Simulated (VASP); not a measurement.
A run of VASP 6.6.1 is set up as follows.

File INCAR:

```
PREC = Accurate
ENCUT = 520
EDIFF = 1E-6
ISMEAR = 0
SIGMA = 0.1
LREAL = False
LASPH = True
NELM = 100
ALGO = Normal
ISIF = 2
LWAVE = False
LCHARG = False
GGA = PE
NBANDS = 40
```

The input KPOINTS:

```
Automatic mesh
0
Gamma
  4 4 4
```

Contents of POSCAR:

```
Ca2Ta
1.0
    0.0000000000      4.3490687698      4.3490687698
    4.3490687698      0.0000000000      4.3490687698
    4.3490687698      4.3490687698      0.0000000000
Ca Ta
4 2
Direct
    0.6250000000      0.6250000000      0.6250000000
    0.1250000000      0.6250000000      0.6250000000
    0.6250000000      0.6250000000      0.1250000000
    0.6250000000      0.1250000000      0.6250000000
    0.0000000000      0.0000000000      0.0000000000
    0.2500000000      0.2500000000      0.2500000000
```

Potentials or basis: VASP PAW PBE potentials, release 64 (Ca_sv, Ta_pv).

Command:

```console
$ cat potpaw_PBE.64/Ca_sv/POTCAR potpaw_PBE.64/Ta_pv/POTCAR > POTCAR
$ mpirun -np 1 vasp_std > vasp.out
```

Estimate the pressure.

0.0 GPa.

Predict the band gap on the k mesh.

zero (bands 31 and 32 overlap by 0.36 eV).

Caveat: spin-orbit coupling is left out, which moves the levels of the heavy elements.

The PBE single point behind this (6 atoms in its input) took 52 s (wall time) on one MPI rank of Intel Xeon 6975P-C (Granite Rapids). The host was shared with other jobs.
